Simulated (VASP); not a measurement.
Wanted: the native input for a VASP 6.6.1 run.

- Task: single point
- Functional: PBE
- Dispersion: D3(BJ)
- Potentials or basis: VASP PAW PBE potentials, release 64 (Tl_d)
- Cutoff: 520 eV
- k mesh: 20 × 20 × 20
- Occupations: gaussian, width 0.15 eV
- Spin: no spin polarisation
- Dipole correction: no
- Further INCAR settings: ALGO = Fast; EDIFF = 1e-07; NBANDS = 12

The structure of Tl lies in POSCAR:

```
Tl
1.0
   -1.7293214654      1.7293214654      2.4452605520
    1.7293214654     -1.7293214654      2.4452605520
    1.7293214654      1.7293214654     -2.4452605520
Tl
1
Direct
    0.0000000000      0.0000000000      0.0000000000
```

This isn't the form of Tl at room conditions, which is hcp.

This cell differs from its parent crystal: ratio of the length along z to the lengths across it x 1.414, volume and fractional coordinates fixed.

The input as run:

INCAR

```
PREC = Accurate
ENCUT = 520
EDIFF = 1E-7
ISMEAR = 0
SIGMA = 0.15
LREAL = False
LASPH = True
NELM = 60
ALGO = Fast
ISIF = 2
LWAVE = False
LCHARG = True
GGA = PE
IVDW = 12
LELF = True
LVHAR = True
NBANDS = 12
```

KPOINTS

```
regular mesh
0
Gamma
  20 20 20
```

Potentials or basis: VASP PAW PBE potentials, release 64 (Tl_d).

The run is started by

```console
$ cat potpaw_PBE.64/Tl_d/POTCAR > POTCAR
$ mpirun -np 1 vasp_std > vasp.out
```

It gave:

The pressure is 0.0 GPa, the band gap on the k mesh is zero (an odd number of electrons rules out a gap without spin polarisation) and the dispersion energy per atom is -0.335 eV.

Caveat: spin-orbit coupling is left out, which moves the levels of the heavy elements.

It took 93 s on 1 thread of Intel(R) Xeon(R) 6975P-C (Granite Rapids), with other jobs on the host, peak memory 0.34 GiB.
